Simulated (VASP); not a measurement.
ZnCu:

```
Zn Cu
1.0
     2.96318    0.00000    0.00000
     0.00000    2.96318    0.00000
     0.00000    0.00000    2.96318
Zn Cu
1 1
Direct
  0.50000 0.50000 0.50000
  0.00000 0.00000 0.00000
```

* Program: VASP 6.6.1
* Task: relaxation of cell and atoms
* Functional: PBEsol
* Potentials or basis: VASP PAW PBE potentials, release 64 (Zn, Cu)
* Cutoff: 600 eV
* k mesh: 14 × 14 × 14
* Occupations: gaussian, width 0.1 eV
* Spin: no spin polarisation

At the start: pressure -6.2 GPa; volume 13.01 Å³/atom.

Question: How do energy, volume and symmetry change on relaxing?

Answer: Over 5 steps the energy falls by 13.1 meV/atom and the volume is 12.37 Å³/atom (-4.9 %); space group Pm-3m (No. 221, to 0.1 Å) before and after.

Step by step:
| step | energy change (eV) | largest force (eV/Å) | pressure (GPa) | volume (Å³) |
| --- | --- | --- | --- | --- |
| 1 | 0.0000 | 0.0000 | -6.23 | 26.02 |
| 2 | -0.0208 | 0.0000 | 3.20 | 24.16 |
| 3 | -0.0263 | 0.0000 | 0.08 | 24.72 |
| 4 | -0.0263 | 0.0000 | -0.10 | 24.74 |
| 5 | -0.0263 | 0.0000 | -0.02 | 24.74 |

Final structure:
```xyz
2
Lattice="2.9140 0.0000 0.0000 0.0000 2.9140 0.0000 0.0000 0.0000 2.9140" Properties=species:S:1:pos:R:3 pbc="T T T"
Zn    1.4570    1.4570    1.4570
Cu    0.0000    0.0000    0.0000
```

Caveat: the PAW data sets were made with another functional, which shifts forces and pressure a little.

Time and hardware: the PBEsol cell relaxation behind this (2 atoms in its input) needed 82 s of wall time on one MPI rank of Intel Xeon (Emerald Rapids). Command: `mpirun -np 1 vasp_std > vasp.out`. The host was shared with other jobs, which can slow a run.
